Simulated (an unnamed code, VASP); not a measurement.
# HfTeSe5: VASP beside the unnamed code

```
Hf Te Se
1.0
     5.56905    0.00000    0.00000
    -2.78452    4.82294    0.00000
     0.00000    0.00000    5.99106
Hf Te Se
1 1 5
Direct
  0.00000 0.00000 0.50000
  0.00000 0.00000 0.00000
  0.50000 0.00000 0.50000
  0.00000 0.50000 0.50000
  0.50000 0.50000 0.50000
  0.33333 0.66667 0.00000
  0.66667 0.33333 0.00000
```

Alike in both runs: functional PBE; k mesh 3 × 3 × 2; occupations gaussian, width 0.15 eV; no spin polarisation.

The unnamed code relaxed the structure, and its values are those at the end. VASP's run is a single point on that final structure, the one shown.

```csv
,VASP,unnamed code
version,VASP 6.6.1,unnamed code
potentials or method,"VASP PAW PBE potentials, release 64 (Hf_pv, Te, Se)","scalar-relativistic, plane waves, PAW"
plane-wave cutoff (eV),500,420
valence electrons in the cell,46,122
```

|  | VASP | unnamed code | unnamed code less VASP |
| --- | --- | --- | --- |
| gap on the k mesh at the Fermi level (eV) | none | none | - |
| pressure (GPa) | -0.1 | 0.0 | +0.18 |

A gap of «none» marks a metal or a gap that the smearing closes. The functional is the same, so the differences come from potentials, cutoffs and numerics. VASP's potentials hold 46 valence electrons a cell and the unnamed code's 122, so a difference there can come from the potentials and not from the codes.

The k mesh is coarse, so the values compare programs but aren't converged. Spin-orbit coupling is off throughout.

How long it took:

|  | VASP | unnamed code |
| --- | --- | --- |
| wall time | not given | 160 s |
| run on | 1 core | 1 thread |
| processor | Intel Xeon Platinum 8259CL (Skylake/Cascade Lake) | Intel Xeon Platinum 8259CL (Skylake/Cascade Lake) |
| launch command | `mpirun -np 1 vasp_std > vasp.out` | `dft run input.yaml --threads 1 --pin off --max-ram 2560MiB --backend cpu --events-out ev --progress --plain --runs-dir out` |

Each run was timed once on a host shared with other jobs, which can slow it. The unnamed code's time covers its whole relaxation, of 14 steps. The unnamed code was a development build. These times show the scale of the cost.
